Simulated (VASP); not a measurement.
The system is SiC (wurtzite type).

```
Si C
1.0
     3.06031    0.00000    0.00000
    -1.53016    2.65031    0.00000
     0.00000    0.00000    4.98831
Si C
2 2
Direct
  0.33333 0.66667 0.00000
  0.66667 0.33333 0.50000
  0.33333 0.66667 0.37600
  0.66667 0.33333 0.87600
```

| Item | Value |
| --- | --- |
| Program | VASP 6.6.1 |
| Task | relaxation of cell and atoms |
| Functional | r2SCAN |
| Potentials or basis | VASP PAW PBE potentials, release 64 (Si, C) |
| Cutoff | 660 eV |
| k mesh | 12 × 12 × 7 |
| Occupations | fermi-dirac, width 0.02 eV |
| Spin | no spin polarisation |

At the start: pressure 4.7 GPa; volume 10.11 Å³/atom.

How do energy, volume and symmetry change on relaxing?

Over 8 steps the energy falls by 3.5 meV/atom and the volume is 10.32 Å³/atom (+2.0 %); space group P6_3mc (No. 186, to 0.1 Å) before and after.

The path:
```
step  energy change (eV)  largest force (eV/Å)  pressure (GPa)  volume (Å³)
   1              0.0000                0.0520            4.71        40.46
   2              0.0032                0.1399           -4.91        42.22
   3             -0.0139                0.0526           -0.05        41.28
   4             -0.0139                0.0508            0.04        41.27
   5             -0.0141                0.0204            0.00        41.27
   6             -0.0141                0.0059            0.01        41.27
   7             -0.0141                0.0047           -0.01        41.28
   8             -0.0142                0.0000            0.00        41.27
```

Final structure:
```xyz
4
Lattice="3.0735 0.0000 0.0000 -1.5368 2.6617 0.0000 0.0000 0.0000 5.0453" Properties=species:S:1:pos:R:3 pbc="T T T"
Si    0.0000    1.7745    0.0005
Si    1.5368    0.8872    2.5231
C     0.0000    1.7745    1.8965
C     1.5368    0.8872    4.4192
```

Caveat: the PAW data sets were made with another functional, which shifts forces and pressure a little.

Cost: the r2SCAN cell relaxation behind this (4 atoms in its input) took 33 min on one MPI rank of virtual AMD Turin. Command: `mpirun -np 1 vasp_std > vasp.out`. The host was shared with other jobs.
